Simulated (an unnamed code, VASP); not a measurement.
**Two plane-wave programs on Os3Br**

```xyz
4
Lattice="3.9522 0.0000 0.0000 0.0000 3.9522 0.0000 0.0000 0.0000 3.9522" Properties=species:S:1:pos:R:3 pbc="T T T"
Os    0.0000    1.9761    1.9761
Os    1.9761    0.0000    1.9761
Os    1.9761    1.9761    0.0000
Br    0.0000    0.0000    0.0000
```

Alike in both runs: functional PBE; k mesh 4 × 4 × 4; occupations gaussian, width 0.1 eV; no spin polarisation.

The unnamed code relaxed the structure, and its values are those at the end. VASP's run is a single point on that final structure, the one shown.

```csv
,VASP,unnamed code
version,VASP 6.6.1,unnamed code
potentials or method,"VASP PAW PBE potentials, release 64 (Os, Br)","scalar-relativistic, plane waves, PAW"
plane-wave cutoff (eV),520,420
valence electrons in the cell,31,55
```

|  | VASP | unnamed code | unnamed code less VASP |
| --- | --- | --- | --- |
| gap on the k mesh at the Fermi level (eV) | none | none | - |
| pressure (GPa) | 0.2 | 0.0 | -0.26 |

A gap of «none» marks a metal or a gap that the smearing closes. With one functional, cell and mesh, what is left measures potentials, basis and numerics. VASP's potentials hold 31 valence electrons a cell and the unnamed code's 55, so a difference there can come from the potentials and not from the codes.

The k mesh is coarse, so the values compare programs but aren't converged. Spin-orbit coupling is off throughout.

Run times:

|  | unnamed code | VASP |
| --- | --- | --- |
| wall time | 4.1 s | not given |
| run on | 1 thread | 1 core |
| processor | Intel Xeon 6975P-C (Granite Rapids) | Intel Xeon 6975P-C (Granite Rapids) |
| launch command | `dft run input.yaml --threads 1 --pin off --max-ram 2560MiB --backend cpu --events-out ev --progress --plain --runs-dir out` | `mpirun -np 1 vasp_std > vasp.out` |

Each run was timed once on a shared host, so it is rough. The unnamed code's time covers its whole relaxation, of 5 steps. The unnamed code was a development build.
